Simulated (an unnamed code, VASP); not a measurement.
**Two plane-wave programs on Zr2HS4**

```
S Zr H
1.0
     7.29768    0.00000    0.00000
    -3.64884    6.31997    0.00000
     0.00000    0.00000   20.91715
S Zr H
8 4 2
Cartesian
  1.8244 1.0533 4.0000
  0.0000 4.2133 4.0000
  5.4733 1.0533 4.0000
  3.6488 4.2133 4.0000
  0.0000 2.1067 6.9172
  -1.8244 5.2666 6.9172
  3.6488 2.1067 6.9172
  1.8244 5.2666 6.9172
  0.0000 0.0000 5.4586
  -1.8244 3.1600 5.4586
  3.6488 0.0000 5.4586
  1.8244 3.1600 5.4586
  -0.5114 4.5086 9.9172
  0.5114 3.9181 9.9172
```

Alike in both runs: task single point; functional PBE; dispersion D3(BJ); k mesh 6 × 6 × 1; occupations gaussian, width 0.05 eV; no spin polarisation.

|  | VASP | unnamed code |
| --- | --- | --- |
| version | VASP 6.6.1 | unnamed code |
| potentials or method | VASP PAW PBE potentials, release 64 (S, Zr_sv, H) | scalar-relativistic, plane waves, PAW |
| plane-wave cutoff (eV) | 400 | 420 |
| valence electrons in the cell | 98 | 98 |

|  | VASP | unnamed code | unnamed code less VASP |
| --- | --- | --- | --- |
| gap on the k mesh at the Fermi level (eV) | 1.10 | 1.10 | +0.003 |
| least direct gap on the mesh (eV) | 1.10 | 1.10 | +0.003 |
| rms of the force components (eV/Å) | 1.017 | 1.015 | -0.0015 |

How long it took:

|  | VASP | unnamed code |
| --- | --- | --- |
| wall time | not given | 54 s |
| run on | 1 core | 2 threads |
| processor | Intel Xeon Platinum 8259CL (Skylake/Cascade Lake) | Arm Neoverse V1 |
| launch command | `mpirun -np 1 vasp_std > vasp.out` | `dft run input.yaml --threads 2 --pin off --max-ram 6144MiB --backend cpu --events-out ev --progress --plain --runs-dir out` |

Each run was timed once on a shared host, so it is rough. A run may also have computed things that aren't shown. The unnamed code was a development build.
